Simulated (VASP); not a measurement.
# Ti (Im-3m) in VASP: further runs

Runs on Ti. Level: PBEsol. Tasks: single point.

All numbers are computed with VASP 6.6.1; they aren't measurements. Logs are shortened: lines on timing, memory, paths and dates and some standing lists are left out, and cuts for length are marked.

### 1 The cell of the first run

Symmetry: Im-3m, No. 229, cubic system. The conventional cell has a = 3.282 Å, b = 3.282 Å, c = 3.282 Å, α = 90.00°, β = 90.00°, γ = 90.00°. Within 3.7 Å of Ti (site symmetry m-3m) lie 14 Ti at 2.84 to 3.28 Å.

This isn't the form of Ti at room conditions, which is hcp.

### 2 Single point, PBEsol

Input file INCAR:

```
PREC = Accurate
ENCUT = 500
EDIFF = 1E-6
ISMEAR = 0
SIGMA = 0.1
LREAL = False
LASPH = True
NELM = 120
ALGO = Normal
ISIF = 2
LWAVE = False
LCHARG = False
GGA = PS
NBANDS = 12
GGA_COMPAT = False
```

Input file KPOINTS:

```
Automatic mesh
0
Gamma
  8 8 8
```

Input file POSCAR:

```
Ti
1.0
   -1.6410000000      1.6410000000      1.6410000000
    1.6410000000     -1.6410000000      1.6410000000
    1.6410000000      1.6410000000     -1.6410000000
Ti
1
Direct
    0.0000000000      0.0000000000      0.0000000000
```

Potentials or basis: VASP PAW PBE potentials, release 64 (Ti_sv).

Command:

```
$ cat potpaw_PBE.64/Ti_sv/POTCAR > POTCAR
$ mpirun -np 1 vasp_std > vasp.out
```

OUTCAR:

```text
PREC = Accurate
   ENCUT = 500
   EDIFF = 1E-6
   ISMEAR = 0
   LREAL = False
   LASPH = True
   NELM = 120
   ISIF = 2
   GGA = PS

 ion  position               nearest neighbor table
   1  0.000  0.000  0.000-

  LATTYP: Found a body centered cubic cell.
 ALAT       =     3.2820000000

  Lattice vectors:

 A1 = (  -1.6410000000,   1.6410000000,   1.6410000000)
 A2 = (   1.6410000000,  -1.6410000000,   1.6410000000)
 A3 = (   1.6410000000,   1.6410000000,  -1.6410000000)

Analysis of symmetry for initial positions (statically):
=====================================================================
 Subroutine PRICEL returns:
 Original cell was already a primitive cell.

 Routine SETGRP: Setting up the symmetry group for a
 body centered cubic supercell.

 Subroutine GETGRP returns: Found 48 space group operations
 (whereof 48 operations were pure point group operations)
 out of a pool of 48 trial point group operations.

The static configuration has the point symmetry O_h .

Analysis of symmetry for dynamics (positions and initial velocities):
=====================================================================
 Subroutine PRICEL returns:
 Original cell was already a primitive cell.

 Routine SETGRP: Setting up the symmetry group for a
 body centered cubic supercell.

 Subroutine GETGRP returns: Found 48 space group operations
 (whereof 48 operations were pure point group operations)
 out of a pool of 48 trial point group operations.

The dynamic configuration has the point symmetry O_h .

 Subroutine INISYM returns: Found 48 space group operations
 (whereof 48 operations are pure point group operations),
 and found     1 'primitive' translations

----------------------------------------------------------------------------------------

                                     Primitive cell

  volume of cell :      17.6761

  direct lattice vectors                    reciprocal lattice vectors
    -1.641000000  1.641000000  1.641000000     0.000000000  0.304692261  0.304692261
     1.641000000 -1.641000000  1.641000000     0.304692261  0.000000000  0.304692261
     1.641000000  1.641000000 -1.641000000     0.304692261  0.304692261  0.000000000

  length of vectors
     2.842295375  2.842295375  2.842295375     0.430899928  0.430899928  0.430899928

  position of ions in fractional coordinates (direct lattice)
     0.000000000  0.000000000  0.000000000

  ion indices of the primitive-cell ions
   primitive index   ion index
                 1           1

----------------------------------------------------------------------------------------

 KPOINTS: Automatic mesh

Automatic generation of k-mesh.
 Grid dimensions read from file:
 generate k-points for:    8    8    8

 Generating k-lattice:

  Cartesian coordinates                     Fractional coordinates (reciprocal lattice)
     0.000000000  0.038086533  0.038086533     0.125000000  0.000000000  0.000000000
     0.038086533  0.000000000  0.038086533     0.000000000  0.125000000  0.000000000
     0.038086533  0.038086533  0.000000000     0.000000000  0.000000000  0.125000000

  Length of vectors
     0.053862491  0.053862491  0.053862491

  Shift w.r.t. Gamma in fractional coordinates (k-lattice)
     0.000000000  0.000000000  0.000000000

 Subroutine IBZKPT returns following result:
 ===========================================

 Found     29 irreducible k-points:

 Following reciprocal coordinates:
            Coordinates               Weight
  0.000000  0.000000  0.000000      1.000000
  0.125000  0.000000  0.000000     12.000000
  0.250000  0.000000  0.000000     12.000000
  0.375000  0.000000  0.000000     12.000000
  0.500000  0.000000  0.000000      6.000000
  0.125000  0.125000  0.000000     24.000000
[... 16 lines left out ...]
 -0.250000  0.250000  0.250000      6.000000
 -0.375000  0.375000  0.250000     24.000000
 [... further k-points ...]
   k-points           NKPTS =     29   k-points in BZ     NKDIM =     29   number of bands    NBANDS=     12
   number of dos      NEDOS =    301   number of ions     NIONS =      1
   total plane-waves  NPLWV =  13824
   dimension x,y,z NGX =    24 NGY =   24 NGZ =   24
   dimension x,y,z NGXF=    48 NGYF=   48 NGZF=   48
   ions per type =               1
   NGX,Y,Z   is equivalent  to a cutoff of  14.04, 14.04, 14.04 a.u.
   NGXF,Y,Z  is equivalent  to a cutoff of  28.08, 28.08, 28.08 a.u.
 SYSTEM =  unknown system
   PREC   = accura    normal or accurate (medium, high low for compatibility)
   ISTART =      0    job   : 0-new  1-cont  2-samecut
   ICHARG =      2    charge: 1-file 2-atom 10-const
   ISPIN  =      1    spin polarized calculation?
   LNONCOLLINEAR =      F non collinear calculations
   LSORBIT =      F    spin-orbit coupling
   LASPH  =      T    aspherical Exc in radial PAW
   ENCUT  =  500.0 eV  36.75 Ry    6.06 a.u.   5.18  5.18  5.18*2*pi/ulx,y,z
   NELM   =    120;   NELMIN=  2; NELMDL= -5     # of ELM steps
   EDIFF  = 0.1E-05   stopping-criterion for ELM
   LREAL  =      F    real-space projection
   EDIFFG = 0.1E-04   stopping-criterion for IOM
   NSW    =      0    number of steps for IOM
   IBRION =     -1    ionic relax: 0-MD 1-quasi-New 2-CG
   NFREE  =      0    steps in history (QN), initial steepest desc. (CG)
   ISIF   =      2    stress and relaxation
   ISYM   =      2    0-nonsym 1-usesym 2-fastsym
   POTIM  = 0.5000    time-step for ionic-motion
   TEBEG  =    0.0;   TEEND  =   0.0 temperature during run
   PSTRESS=    0.0 pullay stress
   NELECT =      12.0000    total number of electrons
   NUPDOWN=      -1.0000    fix difference up-down
   EMIN   =  10.00;   EMAX   =-10.00  energy-range for DOS
   EFERMI =   0.00;   METHOD = LEGACY
   ISMEAR =     0;   SIGMA  =   0.10  broadening in eV -4-tet -1-fermi 0-gaus
   EFERMI_NEDOS =   21; number of points for ismear=-14 and -15
   IALGO  =     38    algorithm
   IMIX   =      4    mixing-type and parameters
     AMIX     =   0.40;   BMIX     =  1.00
     AMIX_MAG =   1.60;   BMIX_MAG =  1.00
  volume/ion in A,a.u.               =      17.68       119.28
  Fermi-wavevector in a.u.,A,eV,Ry     =   1.438821  2.718977 28.166848  2.070205
  Thomas-Fermi vector in A             =   2.557745
   LORBIT       =      0    0 simple, 1 ext, 2 COOP (PROOUT), +10 PAW based schemes
   GGA     = PS    functional components
   LHFCALC =     F    Hartree Fock is set to
   AEXX    =    0.0000 exact exchange contribution
   IVDW    =     0    specifies the selected vdW correction
   LEPSILON=     F    determine dielectric tensor
   LRPA    =     F    only Hartree local field effects (RPA)
 non-spin polarized calculation
 Gauss-broadening in eV      SIGMA  =   0.10
  energy-cutoff  :      500.00
  volume of cell :       17.68
 maximum number of plane-waves:       466
 NGX is ok and might be reduce to    24

 number of electron      12.0000001 magnetization

 Free energy of the ion-electron system (eV)
  ---------------------------------------------------
  ext. energy  EPLUGINS =         0.00000000
  ---------------------------------------------------
  free energy    TOTEN  =        -8.21673181 eV

  energy without entropy =       -8.20494517  energy(sigma->0) =       -8.21083849

 E-fermi :   7.7784     XC(G=0): -11.5472

 val. band max:        7.7638448477   @ k =  -0.3750   0.3750   0.1250
 cond. band min:       7.8120135422   @ k =   0.5000   0.5000   0.1250
 fundamental gap:      0.0481686945
 Fermi energy:         7.7783808046

 k-point     1 :       0.0000    0.0000    0.0000
  band No.  band energies     occupation
      1     -48.5470      2.00000
      2     -24.5177      2.00000
      3     -24.5177      2.00000
      4     -24.5177      2.00000
      5       1.8622      2.00000
      6       8.7502      0.00000
      7       8.7502      0.00000
      8       8.7502      0.00000
      9      10.4845      0.00000
     10      10.4845      0.00000
     11      25.0716      0.00000
     12      25.0716      0.00000

 k-point     2 :       0.1250    0.0000    0.0000
  band No.  band energies     occupation
      1     -48.5289      2.00000
      2     -24.6155      2.00000
      3     -24.5480      2.00000
      4     -24.5183      2.00000
      5       2.3782      2.00000
      6       8.5243      0.00000
      7       8.6579      0.00000
      8       9.1252      0.00000
      9      10.2666      0.00000
     10      10.5016      0.00000
     11      24.1693      0.00000
     12      24.8721      0.00000

 k-point     3 :       0.2500    0.0000    0.0000
  band No.  band energies     occupation
      1     -48.4849      2.00000
      2     -24.8467      2.00000
      3     -24.6206      2.00000
      4     -24.5197      2.00000
      5       3.7211      2.00000
      6       8.0225      0.00056
      7       8.2307      0.00000
      8      10.1341      0.00000
      9      10.1995      0.00000
     10      10.5833      0.00000
     11      21.3761      0.00000
     12      23.4049      0.00000

 k-point     4 :       0.3750    0.0000    0.0000
  band No.  band energies     occupation
      1     -48.4406      2.00000
      2     -25.0712      2.00000
      3     -24.6922      2.00000
      4     -24.5211      2.00000
      5       5.0359      2.00000
      6       7.5702      1.99676
      7       8.2348      0.00000
      8      10.4099      0.00000
      9      10.7290      0.00000
     10      11.3630      0.00000
     11      18.0468      0.00000
     12      21.7366      0.00000

 k-point     5 :       0.5000    0.0000    0.0000
  band No.  band energies     occupation
      1     -48.4221      2.00000
      2     -25.1624      2.00000
      3     -24.7216      2.00000
      4     -24.5217      2.00000
      5       5.3618      2.00000
      6       7.3949      2.00000
      7       8.8758      0.00000
      8      10.4657      0.00000
      9      10.8117      0.00000
     10      11.9778      0.00000
     11      16.3661      0.00000
     12      21.0735      0.00000
[... 228 lines left out ...]
      1     -48.3893      2.00000
      2     -24.9802      2.00000
      3     -24.9802      2.00000
      4     -24.6401      2.00000
      5       6.9295      2.00000
      6       6.9295      2.00000
      7       7.5385      1.99931
      8      10.7350      0.00000
      9      10.7350      0.00000
     10      15.6820      0.00000
     11      15.6820      0.00000
     12      16.7722      0.00000

 k-point    22 :       0.2500    0.2500    0.2500
  band No.  band energies     occupation
      1     -48.4127      2.00000
      2     -24.8362      2.00000
      3     -24.8362      2.00000
      4     -24.8362      2.00000
      5       7.1773      2.00000
      6       7.1773      2.00000
      7       7.1773      2.00000
      8      10.8692      0.00000
      9      10.8692      0.00000
     10      16.7180      0.00000
     11      16.7180      0.00000
     12      16.9855      0.00000

 k-point    23 :      -0.2500    0.2500    0.2500
  band No.  band energies     occupation
      1     -48.4319      2.00000
      2     -24.8591      2.00000
      3     -24.7329      2.00000
      4     -24.7329      2.00000
      5       5.1489      2.00000
      6       7.8411      0.37476
      7       9.0485      0.00000
      8       9.0485      0.00000
      9      10.0960      0.00000
     10      11.2906      0.00000
     11      22.5076      0.00000
     12      22.5076      0.00000

 k-point    24 :      -0.3750    0.3750    0.2500
  band No.  band energies     occupation
      1     -48.3941      2.00000
      2     -24.9940      2.00000
      3     -24.8110      2.00000
      4     -24.7519      2.00000
      5       6.0421      2.00000
      6       6.9959      2.00000
      7       9.0634      0.00000
      8       9.5469      0.00000
      9      11.1241      0.00000
     10      12.1445      0.00000
     11      18.7579      0.00000
     12      20.5640      0.00000

 [... further k-points ...]

------------------------ aborting loop because EDIFF is reached ----------------------------------------

  FORCE on cell =-STRESS in cart. coord.  units (eV):
  Direction    XX          YY          ZZ          XY          YZ          ZX
  --------------------------------------------------------------------------------------
  -------------------------------------------------------------------------------------
  Total       -0.7869619     -0.7869619     -0.7869619      0.0000000      0.0000000      0.0000000
  in kB      -71.3310391    -71.3310391    -71.3310391      0.0000000      0.0000000      0.0000000
  external PRESSURE =     -71.3310391 kB  Pullay stress =       0.0000000 kB

 VOLUME and BASIS-vectors are now :
 -----------------------------------------------------------------------------
  energy-cutoff  :      500.00
  volume of cell :       17.68
      direct lattice vectors                 reciprocal lattice vectors
    -1.641000000  1.641000000  1.641000000     0.000000000  0.304692261  0.304692261
     1.641000000 -1.641000000  1.641000000     0.304692261  0.000000000  0.304692261
     1.641000000  1.641000000 -1.641000000     0.304692261  0.304692261  0.000000000

 POSITION                                       TOTAL-FORCE (eV/Angst)
 -----------------------------------------------------------------------------------
      0.00000      0.00000      0.00000        -0.000000      0.000000     -0.000000
 -----------------------------------------------------------------------------------
    total drift:                                0.000000      0.000000      0.000000

  FREE ENERGIE OF THE ION-ELECTRON SYSTEM (eV)
  ---------------------------------------------------
  free  energy   TOTEN  =        -8.2167318108 eV

  energy  without entropy=       -8.2049451656  energy(sigma->0) =       -8.21083849
```

Wall time 10 s (1 thread of Intel Xeon (Emerald Rapids), shared host); peak memory 0.13 GiB.

Results:

| Item | Value |
| --- | --- |
| Free energy | -8.2167 eV |
| Pressure | -7.1 GPa |
| Band gap on the k mesh | zero (bands 6 and 7 overlap by 1.57 eV) |

Caveat: the cell stands under tension; the PAW data sets were made with another functional, which shifts forces and pressure a little.

### 3 Single point, PBEsol

This run uses another cell than the first one, of 16.54 Å³/atom.

Input file INCAR:

```
SYSTEM = Ti
PREC = Accurate
ENCUT = 500
EDIFF = 1E-6
ISMEAR = 0
SIGMA = 0.1
LREAL = .FALSE.
LASPH = .TRUE.
NELM = 120
ALGO = Normal
ISIF = 2
LWAVE = .FALSE.
LCHARG = .FALSE.
GGA = PS
NBANDS = 12
GGA_COMPAT = .FALSE.
```

Input file KPOINTS:

```
Automatic mesh
0
G
  18 18 18
  0 0 0
```

Input file POSCAR:

```
Ti
1.0
   -1.6051160629      1.6051160629      1.6051160629
    1.6051160629     -1.6051160629      1.6051160629
    1.6051160629      1.6051160629     -1.6051160629
Ti
1
Direct
    0.0000000000      0.0000000000      0.0000000000
```

Potentials or basis: VASP PAW PBE potentials, release 64 (Ti_sv).

Command:

```
$ cat potpaw_PBE.64/Ti_sv/POTCAR > POTCAR
$ mpirun -np 1 vasp_std > vasp.out
```

It took 27 s on 1 thread of Intel Xeon (Emerald Rapids), shared host; peak memory 0.15 GiB.

The run converged. Its results:

* Free energy: -8.2408 eV
* Pressure: -0.3 GPa
* Band gap on the k mesh: zero (bands 6 and 7 overlap by 1.61 eV)

Levels at points of the mesh, in eV from the Fermi level:
```csv
k point,band 4,band 5,band 6,band 7,band 8,band 9
"(0.00, 0.00, 0.00)",-32.09,-6.05,1.03,1.03,1.03,2.91
"(0.50, 0.00, 0.00)",-32.10,-2.58,-0.45,1.31,2.91,3.28
"(0.50, 0.50, 0.50)",-32.63,-2.27,-2.27,4.18,4.18,4.18
```

Caveat: the PAW data sets were made with another functional, which shifts forces and pressure a little.

The gap in the log of VASP goes by the Fermi energy; the results here count the filled bands.